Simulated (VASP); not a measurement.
Here is a VASP 6.6.1 calculation.

The input INCAR:

```
SYSTEM = BeS
AGGAC = 0.0
ALDAC = 0.0
ALGO = Normal
EDIFF = 1E-8
ENCUT = 600
GGA = PE
IBRION = 6
ISIF = 3
ISMEAR = 0
LASPH = .True.
LCHARG = .True.
LREAL = .False.
LWAVE = .False.
NELM = 80
NFREE = 2
NSW = 1
POTIM = 0.015
PREC = Accurate
SIGMA = 0.01
```

KPOINTS

```
k-points
0
Gamma
  7 7 7
  0 0 0
```

File POSCAR:

```
BeS
1.0
    0.0000000000      2.4250000000      2.4250000000
    2.4250000000      0.0000000000      2.4250000000
    2.4250000000      2.4250000000      0.0000000000
S Be
1 1
Direct
    0.2500000000      0.2500000000      0.2500000000
    0.0000000000      0.0000000000      0.0000000000
```

Potentials or basis: VASP PAW PBE potentials, release 64 (S, Be).

Launch:

```bash
$ cat potpaw_PBE.64/S/POTCAR potpaw_PBE.64/Be/POTCAR > POTCAR
$ mpirun -np 1 vasp_std > vasp.out
```

What does it give for the elastic constants C11, C12, C44?

183, 81, 91 GPa.

Estimate the Voigt bulk modulus.

115 GPa.

Estimate the highest phonon frequency at Γ, LO-TO splitting left out.

572 cm⁻¹.

Clamped-ion elastic tensor (GPa):
```
183  81  81   0   0   0
 81 183  81   0   0   0
 81  81 183   0   0   0
  0   0   0 104   0   0
  0   0   0   0 104   0
  0   0   0   0   0 104
```

On the elastic constants: the cell is under a pressure of 11.4 GPa, the mean of the first three numbers on OUTCAR's first "in kB" line. By the convention of its IBRION = 6 tables, VASP leaves the pressure out of the nine constants of the upper-left block (C11, C12, …, C33). The slopes of stress against strain, which give the moduli and decide stability, include it. So 11.4 GPa was added to those nine, and the others, such as C44, are unchanged. That makes C11 183 GPa in place of 171, and the Voigt bulk modulus 115 GPa in place of 103.

Caveat: the cell is under stress, which shifts elastic constants.

Run time: the VASP run behind this (2 atoms in its input) took 2.3 min of wall time on one MPI rank of Intel Xeon Platinum 8488C (Sapphire Rapids). The host was shared with other jobs.
